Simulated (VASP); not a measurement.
Here is a VASP 6.6.1 calculation.

File INCAR:

```
SYSTEM = ZrGa2S2
PREC = Accurate ; ENCUT = 520
EDIFF = 1E-6 ; ISMEAR = 0
SIGMA = 0.1 ; LREAL = .False.
LASPH = .True. ; NELM = 60
ALGO = Normal ; ISIF = 2
LWAVE = .False. ; LCHARG = .True.
GGA = PE ; LELF = .True.
LVHAR = .True. ; NBANDS = 33
```

KPOINTS

```
Automatic mesh
0
Gamma
  8 8 8
  0 0 0
```

File POSCAR:

```
ZrGa2S2
1.0
    4.5546456231      0.0000000000      0.0000000000
    0.0000000000      4.5546456231      0.0000000000
    0.0000000000      0.0000000000      5.4291249469
Zr Ga S
1 2 2
Direct
    0.5000000000      0.5000000000      0.5497237863
    0.5000000000      0.0000000000      0.9179173869
    0.0000000000      0.5000000000      0.9179173869
    0.5000000000      0.0000000000      0.3509935649
    0.0000000000      0.5000000000      0.3509935649
```

Potentials or basis: VASP PAW PBE potentials, release 64 (Zr_sv, Ga_d, S).

Command:

```sh
$ cat potpaw_PBE.64/Zr_sv/POTCAR potpaw_PBE.64/Ga_d/POTCAR potpaw_PBE.64/S/POTCAR > POTCAR
$ mpirun -np 1 vasp_std > vasp.out
```

Question: Estimate the largest force.

Answer: 0.009 eV/Å.

Question: What does it give for the pressure?

Answer: 0.0 GPa.

Question: Estimate the band gap on the k mesh.

Answer: Zero (bands 25 and 26 overlap by 1.42 eV).

Forces in eV/Å, atoms in the order of the input:
```
Zr   0.000  0.000 -0.009
Ga   0.000  0.000 -0.003
Ga   0.000  0.000 -0.003
S    0.000  0.000  0.007
S    0.000  0.000  0.007
```

The PBE single point behind this (5 atoms in its input) needed 2.7 min of wall time on one MPI rank of AMD EPYC 9R45 (Zen 5). The host was shared with other jobs, which can slow a run.
